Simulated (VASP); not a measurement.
# Si (Fd-3m) in VASP: a series of runs, part 2 of 2

VASP 6.6.1.

### Step 3. Single point, PBE

This run uses another cell than the first one, of 20.45 Å³/atom.

Contents of INCAR:

```
PREC     = Accurate       # precision mode
ENCUT    = 500            # plane-wave cutoff, eV
EDIFF    = 1E-6           # SCF threshold, eV
ISMEAR   = 0              # smearing method
SIGMA    = 0.02           # smearing width, eV
LREAL    = False          # projectors in reciprocal space
LASPH    = True           # aspherical terms in the spheres
NELM     = 120            # most SCF steps
ALGO     = Normal         # electronic algorithm
ISIF     = 2              # what is computed and relaxed
LWAVE    = False          # write WAVECAR
LCHARG   = False          # write CHGCAR
GGA      = PE             # functional
NBANDS   = 11             # bands
GGA_COMPAT= False
```

Contents of KPOINTS:

```
regular mesh
0
Gamma
  10 10 10
```

Contents of POSCAR:

```
Si
1.0
    0.0000000000      2.7347957593      2.7347957593
    2.7347957593      0.0000000000      2.7347957593
    2.7347957593      2.7347957593      0.0000000000
Si
2
Direct
    0.7500000000      0.7500000000      0.7500000000
    0.5000000000      0.5000000000      0.5000000000
```

Potentials or basis: VASP PAW PBE potentials, release 64 (Si).

Launch:

```bash
> cat potpaw_PBE.64/Si/POTCAR > POTCAR
> mpirun -np 1 vasp_std > vasp.out
```

It took 27 s on 1 thread of Intel Xeon 8481C, shared host; peak memory 0.15 GiB.

Results (log left out):

* Free energy: -10.8492 eV
* Pressure: 0.0 GPa
* Band gap on the k mesh: 0.62 eV (least direct gap 2.56 eV)

Levels at points of the mesh, in eV from the valence-band top:
```tsv
k point	band 1	band 2	band 3	band 4	band 5	band 6	band 7	band 8
(0.00, 0.00, 0.00)	-11.81	0.00	0.00	0.00	2.56	2.56	2.56	3.13
(0.50, 0.00, 0.00)	-9.53	-6.87	-1.18	-1.18	1.46	3.35	3.35	7.70
(0.50, 0.50, 0.00)	-7.74	-7.74	-2.79	-2.79	0.75	0.75	9.93	9.93
```

A k mesh can miss the band edges. A hybrid or GW would open this gap; PBE tends to underestimate it.

### Step 4. Single point, PBE (21.68 Å³/atom)

This run uses another cell than the first one, of 21.68 Å³/atom.

Contents of INCAR:

```
PREC = Accurate
ENCUT = 500
EDIFF = 1E-6
ISMEAR = 0
SIGMA = 0.02
LREAL = F
LASPH = T
NELM = 120
ALGO = Normal
ISIF = 2
LWAVE = F
LCHARG = F
GGA = PE
NBANDS = 11
GGA_COMPAT = F
```

KPOINTS is that of step 3.

Contents of POSCAR:

```
Si
1.0
    0.0000000000      2.7884328229      2.7884328229
    2.7884328229      0.0000000000      2.7884328229
    2.7884328229      2.7884328229      0.0000000000
Si
2
Direct
    0.7500000000      0.7500000000      0.7500000000
    0.5000000000      0.5000000000      0.5000000000
```

Potentials or basis: VASP PAW PBE potentials, release 64 (Si).

Launch:

```bash
> cat potpaw_PBE.64/Si/POTCAR > POTCAR
> mpirun -np 1 vasp_std > vasp.out
```

OUTCAR:

```text
PREC = Accurate
   ENCUT = 500
   EDIFF = 1E-6
   ISMEAR = 0
   LREAL = F
   LASPH = T
   NELM = 120
   ISIF = 2
   GGA = PE

 ion  position               nearest neighbor table
   1  0.750  0.750  0.750-   2 2.41   2 2.41   2 2.41   2 2.41
   2  0.500  0.500  0.500-   1 2.41   1 2.41   1 2.41   1 2.41

  LATTYP: Found a face centered cubic cell.
 ALAT       =     5.5768656458

  Lattice vectors:

 A1 = (   0.0000000000,   2.7884328229,   2.7884328229)
[... 525 lines left out ...]
------------------------ aborting loop because EDIFF is reached ----------------------------------------

  FORCE on cell =-STRESS in cart. coord.  units (eV):
  Direction    XX          YY          ZZ          XY          YZ          ZX
  --------------------------------------------------------------------------------------
  -------------------------------------------------------------------------------------
  Total       -1.2457067     -1.2457067     -1.2457067      0.0000000     -0.0000000      0.0000000
  in kB      -46.0273355    -46.0273355    -46.0273355      0.0000000     -0.0000000      0.0000000
  external PRESSURE =     -46.0273355 kB  Pullay stress =       0.0000000 kB

 VOLUME and BASIS-vectors are now :
 -----------------------------------------------------------------------------
  energy-cutoff  :      500.00
  volume of cell :       43.36
      direct lattice vectors                 reciprocal lattice vectors
     0.000000000  2.788432823  2.788432823    -0.179312191  0.179312191  0.179312191
     2.788432823  0.000000000  2.788432823     0.179312191 -0.179312191  0.179312191
     2.788432823  2.788432823  0.000000000     0.179312191  0.179312191 -0.179312191

 POSITION                                       TOTAL-FORCE (eV/Angst)
 -----------------------------------------------------------------------------------
      4.18265      4.18265      4.18265        -0.000000      0.000000      0.000000
      2.78843      2.78843      2.78843         0.000000     -0.000000     -0.000000
 -----------------------------------------------------------------------------------
    total drift:                                0.000000     -0.000000     -0.000000

  FREE ENERGIE OF THE ION-ELECTRON SYSTEM (eV)
  ---------------------------------------------------
  free  energy   TOTEN  =       -10.8118160008 eV

  energy  without entropy=      -10.8118160008  energy(sigma->0) =      -10.81181600
```

OSZICAR:

```text
N       E                     dE             d eps       ncg     rms          rms(c)
DAV:   1     0.714147056520E+01    0.71415E+01   -0.31333E+03  1034   0.562E+02
DAV:   2    -0.104374282371E+02   -0.17579E+02   -0.16990E+02  1409   0.828E+01
DAV:   3    -0.109451520456E+02   -0.50772E+00   -0.50631E+00  1305   0.124E+01
DAV:   4    -0.109492794657E+02   -0.41274E-02   -0.41270E-02  1262   0.141E+00
DAV:   5    -0.109493218126E+02   -0.42347E-04   -0.42346E-04  1324   0.132E-01    0.440E+00
DAV:   6    -0.108557847449E+02    0.93537E-01   -0.49226E-02  1168   0.918E-01    0.266E+00
DAV:   7    -0.108102288038E+02    0.45556E-01   -0.10233E-01  1194   0.143E+00    0.139E-01
DAV:   8    -0.108115589676E+02   -0.13302E-02   -0.50132E-03  1160   0.371E-01    0.751E-02
DAV:   9    -0.108117936111E+02   -0.23464E-03   -0.24011E-04  1291   0.907E-02    0.529E-02
DAV:  10    -0.108118147901E+02   -0.21179E-04   -0.18265E-05  1228   0.249E-02    0.412E-03
DAV:  11    -0.108118158493E+02   -0.10591E-05   -0.20341E-06  1251   0.732E-03    0.289E-03
DAV:  12    -0.108118160008E+02   -0.15150E-06   -0.45559E-07  1061   0.417E-03
   1 F= -.10811816E+02 E0= -.10811816E+02  d E =-.175698E-32
```

stdout:

```text
POSCAR found type information on POSCAR Si
 POSCAR found :  1 types and       2 ions
 scaLAPACK will be used
 LDA part: xc-table for (Slater+PW92), standard interpolation
 POSCAR, INCAR and KPOINTS ok, starting setup
 FFT: planning ... GRIDC
 FFT: planning ... GRID_SOFT
 FFT: planning ... GRID
 WAVECAR not read
 entering main loop
```

Run time: 14 s. Hardware: 1 thread of Intel Xeon (Emerald Rapids), shared host; peak memory 0.16 GiB.

Results:

| Property | Result |
| --- | --- |
| Free energy | -10.8118 eV |
| Pressure | -4.6 GPa |
| Band gap on the k mesh | 0.71 eV (least direct gap 2.39 eV) |

Caveat: the cell stands under tension. A k mesh can miss the band edges.

### Step 5. Single point, PBE (19.23 Å³/atom)

This run uses another cell than the first one, of 19.23 Å³/atom.

Contents of INCAR:

```
SYSTEM = Si
PREC = Accurate ; ENCUT = 500
EDIFF = 1E-6 ; ISMEAR = 0
SIGMA = 0.02 ; LREAL = .FALSE.
LASPH = .TRUE. ; NELM = 120
ALGO = Normal ; ISIF = 2
LWAVE = .FALSE. ; LCHARG = .FALSE.
GGA = PE ; NBANDS = 11
GGA_COMPAT = .FALSE.
```

Contents of KPOINTS:

```
Automatic mesh
0
G
  10 10 10
  0 0 0
```

Contents of POSCAR:

```
Si
1.0
    0.0000000000      2.6789679360      2.6789679360
    2.6789679360      0.0000000000      2.6789679360
    2.6789679360      2.6789679360      0.0000000000
Si
2
Direct
    0.7500000000      0.7500000000      0.7500000000
    0.5000000000      0.5000000000      0.5000000000
```

Launch:

```bash
> cat potpaw_PBE.64/Si/POTCAR > POTCAR
> mpirun -np 1 vasp_std > vasp.out
```

Wall time 13 s (1 thread of Intel Xeon 8481C, shared host); peak memory 0.15 GiB.

Results (log left out):

| Quantity | Value |
| --- | --- |
| Free energy | -10.8043 eV |
| Pressure | 6.2 GPa |
| Band gap on the k mesh | 0.51 eV (least direct gap 2.58 eV) |

Levels at points of the mesh, in eV from the valence-band top:
```tsv
k point	band 2	band 3	band 4	band 5	band 6	band 7
(0.00, 0.00, 0.00)	0.00	0.00	0.00	2.58	2.58	2.58
(0.50, 0.00, 0.00)	-7.16	-1.23	-1.23	1.68	3.32	3.32
(0.50, 0.50, 0.00)	-7.95	-2.96	-2.96	0.63	0.63	10.47
```

Caveat: the cell stands under pressure. A k mesh can miss the band edges.

### Step 6. Overview

```tsv
cell	gap on the mesh (eV)	pressure (GPa)
a = 3.829 Å, angles 60.0°, 2 atoms	0.57	2.8
a = 3.868 Å, angles 60.0°, 2 atoms	0.62	0.0
a = 3.943 Å, angles 60.0°, 2 atoms	0.71	-4.6
a = 3.789 Å, angles 60.0°, 2 atoms	0.51	6.2
```

Alike in all rows: task single point; level PBE; potentials or basis VASP PAW PBE potentials, release 64 (Si); no spin polarisation; k mesh 10 × 10 × 10; cutoff (eV) 500; smearing gaussian 0.02 eV.

Caveats: the cell stands under tension (at least some runs); the cell stands under pressure (at least some runs).

Absolute energies hang on the potentials; compare differences alone.
